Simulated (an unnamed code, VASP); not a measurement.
Two plane-wave programs on Ge

```xyz
9
Lattice="6.4078 0.0000 0.0000 -3.2039 5.5493 0.0000 0.0000 0.0000 5.4777" Properties=species:S:1:pos:R:3 pbc="T T T"
Ge    3.9739    1.5962    3.2740
Ge    3.0384    2.6434    1.4481
Ge    2.5993    1.3097    5.0998
Ge   -0.6046    4.2396    2.2037
Ge    0.7700    3.9530    4.0296
Ge   -0.1655    2.9059    0.3778
Ge    5.5810    0.0000    3.6518
Ge   -2.7905    4.8333    1.8259
Ge    0.4134    0.7160    0.0000
```

Alike in both runs: task relaxation of cell and atoms; functional PBE; k mesh 3 × 3 × 4; occupations gaussian, width 0.1 eV; no spin polarisation.

```csv
,VASP,unnamed code
version,VASP 6.6.1,unnamed code
potentials or method,"VASP PAW PBE potentials, release 64 (Ge_d)","scalar-relativistic, plane waves, PAW"
plane-wave cutoff (eV),600,420
valence electrons in the cell,126,126
```

The unnamed code gave:

- gap on the k mesh at the Fermi level, each at its own relaxed structure (eV): none
- relaxed volume (Å³/atom): 20.57
- relaxed length of the cell vector where the two differ most in proportion (Å): 5.940

What did VASP give for the same quantities?

gap on the k mesh at the Fermi level, each at its own relaxed structure (eV): none; relaxed volume (Å³/atom): 23.40; relaxed length of the cell vector where the two differ most in proportion (Å): 6.723.

A gap of «none» marks a metal or a gap that the smearing closes. One of these differences is far larger than is usual between the two programs; its cause wasn't traced.

The k mesh is coarse, so the values compare programs but aren't converged.

Time and hardware:

|  | VASP | unnamed code |
| --- | --- | --- |
| wall time | not given | 8.4 min |
| run on | 1 core | 1 thread |
| processor | Intel Xeon Platinum 8488C (Sapphire Rapids) | Arm Neoverse V1 |
| launch command | `mpirun -np 1 vasp_std > vasp.out` | `dft run input.yaml --threads 1 --pin off --max-ram 2560MiB --backend cpu --events-out ev --progress --plain --runs-dir out` |

Each run was timed once on a shared host, so it is rough. The unnamed code's time covers its whole relaxation, of 28 steps. The unnamed code was a development build.
